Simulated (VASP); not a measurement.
The system is DyMgF.

```
Dy Mg F
1.0
     3.28838    0.00000    0.00000
     0.00000    5.82797    0.00000
     0.00000    0.00000    6.44488
Dy Mg F
2 2 2
Direct
  0.00000 0.00000 0.91210
  0.50000 0.50000 0.08790
  0.00000 0.50000 0.64889
  0.50000 0.00000 0.35111
  0.00000 0.00000 0.54799
  0.50000 0.50000 0.45201
```

The cell was generated, and may not be a known phase.

- Program: VASP 6.6.1
- Task: relaxation of cell and atoms
- Functional: PBE
- Potentials or basis: VASP PAW PBE potentials, release 64 (Dy_3, Mg, F), 4f in core
- Cutoff: 600 eV
- k mesh: 6 × 4 × 4
- Occupations: gaussian, width 0.1 eV
- Spin: no spin polarisation

At the start: pressure 1.1 GPa; volume 20.59 Å³/atom.

How do energy, volume and symmetry change on relaxing?

Over 7 steps the energy falls by 5.3 meV/atom and the volume is 20.85 Å³/atom (+1.3 %); space group Pmmn (No. 59, to 0.1 Å) before and after.

Step by step:
```csv
step,energy change (eV),largest force (eV/Å),pressure (GPa),volume (Å³)
1,0.0000,0.0285,1.14,123.51
2,-0.0266,0.0285,-0.24,126.14
3,-0.0269,0.0293,-0.42,126.51
4,-0.0304,0.0422,-0.19,125.76
5,-0.0311,0.0581,-0.04,125.29
6,-0.0311,0.0590,-0.03,125.26
7,-0.0315,0.0370,-0.02,125.10
```

Final structure:
```yaml
crystal:
  lattice:
    - [3.24707, 0.00000, 0.00000]
    - [0.00000, 5.83094, 0.00000]
    - [0.00000, 0.00000, 6.60719]
  atoms:
    - { symbol: Dy, position: [0.00000, 0.00000, 0.91170] }
    - { symbol: Dy, position: [0.50000, 0.50000, 0.08830] }
    - { symbol: Mg, position: [0.00000, 0.50000, 0.64958] }
    - { symbol: Mg, position: [0.50000, 0.00000, 0.35042] }
    - { symbol: F, position: [0.00000, 0.00000, 0.54816] }
    - { symbol: F, position: [0.50000, 0.50000, 0.45184] }
```

Caveat: the run has no spin polarisation.

The PBE cell relaxation behind this (6 atoms in its input) needed 11 min (wall time) on one MPI rank of Intel Xeon 6975P-C (Granite Rapids). Command: `mpirun -np 1 vasp_std > vasp.out`. The host was shared, so the time is rough.
